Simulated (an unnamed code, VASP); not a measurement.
## ScC2: VASP beside the unnamed code

Contents of INCAR:

```
SYSTEM = ScC2
PREC     = Accurate       ! precision mode
ENCUT    = 600            ! plane-wave cutoff, eV
EDIFF    = 1E-6           ! SCF threshold, eV
ISMEAR   = 0              ! smearing method
SIGMA    = 0.1            ! smearing width, eV
LREAL    = .FALSE.        ! projectors in reciprocal space
LASPH    = .TRUE.         ! aspherical terms in the spheres
NELM     = 100            ! most SCF steps
ALGO     = Normal         ! electronic algorithm
ISIF     = 3              ! what is computed and relaxed
LWAVE    = .FALSE.        ! write WAVECAR
LCHARG   = .FALSE.        ! write CHGCAR
GGA      = PE             ! functional
IBRION   = 2              ! ionic algorithm
NSW      = 100            ! ionic steps
EDIFFG   = -0.01          ! ionic threshold
```

The input KPOINTS:

```
Automatic mesh
0
G
  18 18 6
  0 0 0
```

The input POSCAR:

```
ScC2
1.0
    2.7122702927      0.0000000000      0.0000000000
   -1.3561351463      2.3488949754      0.0000000000
    0.0000000000      0.0000000000      8.5521112232
Sc C
2 4
Direct
    0.3333333333      0.6666666667      0.2500000000
    0.6666666667      0.3333333333      0.7500000000
    0.3333333333      0.6666666667      0.5249163825
    0.6666666667      0.3333333333      0.0249163825
    0.3333333333      0.6666666667      0.9750836175
    0.6666666667      0.3333333333      0.4750836175
```

Input for the unnamed code:

```yaml
crystal:
  lattice:
    - [2.7122702927, 0.0, 0.0]
    - [-1.3561351463, 2.3488949754, 0.0]
    - [0.0, 0.0, 8.5521112232]
  atoms:
    - { symbol: Sc, position: [0.3333333333, 0.6666666667, 0.25] }
    - { symbol: Sc, position: [0.6666666667, 0.3333333333, 0.75] }
    - { symbol: C, position: [0.3333333333, 0.6666666667, 0.5249163825] }
    - { symbol: C, position: [0.6666666667, 0.3333333333, 0.0249163825] }
    - { symbol: C, position: [0.3333333333, 0.6666666667, 0.9750836175] }
    - { symbol: C, position: [0.6666666667, 0.3333333333, 0.4750836175] }
basis:
  ecutwfc: 420
kpoints:
  mp_grid: { grid: [18, 18, 6] }
hamiltonian:
  xc: pbe
scf:
  occupations: { method: gaussian, width: 0.1 }
output:
  forces: true
  stress: true
  eigenvalues: true
relax:
  adjacent_minimum: "off"
  f_tol: 0.01
  max_steps: 80
  cell: { stress_tol: 0.05 }
```

Alike in both runs: task relaxation of cell and atoms; functional PBE; k mesh 18 × 18 × 6; occupations gaussian, width 0.1 eV; no spin polarisation.

|  | VASP | unnamed code |
| --- | --- | --- |
| version | VASP 6.6.1 | unnamed code |
| potentials or method | VASP PAW PBE potentials, release 64 (Sc_sv, C) | scalar-relativistic, plane waves, PAW |
| plane-wave cutoff (eV) | 600 | 420 |
| valence electrons in the cell | 38 | 38 |

|  | VASP | unnamed code | unnamed code less VASP |
| --- | --- | --- | --- |
| gap on the k mesh at the Fermi level, each at its own relaxed structure (eV) | none | none | - |
| relaxed volume (Å³/atom) | 9.10 | 9.08 | -0.026 |
| relaxed length of the cell vector where the two differ most in proportion (Å) | 8.552 | 8.536 | -0.0161 |

A gap of «none» marks a metal or a gap that the smearing closes.

Cost of the runs:

|  | VASP | unnamed code |
| --- | --- | --- |
| wall time | not given | 39 s |
| run on | 1 core | 1 thread |
| processor | Intel Xeon 6975P-C (Granite Rapids) | Arm Neoverse V2 |
| launch command | `mpirun -np 1 vasp_std > vasp.out` | `dft run input.yaml --threads 1 --pin off --max-ram 2560MiB --backend cpu --events-out ev --progress --plain --runs-dir out` |

Each run was timed once on a host shared with other jobs, which can slow it. The unnamed code's time covers its whole relaxation, of 4 steps. The unnamed code was a development build. These times show the scale of the cost.
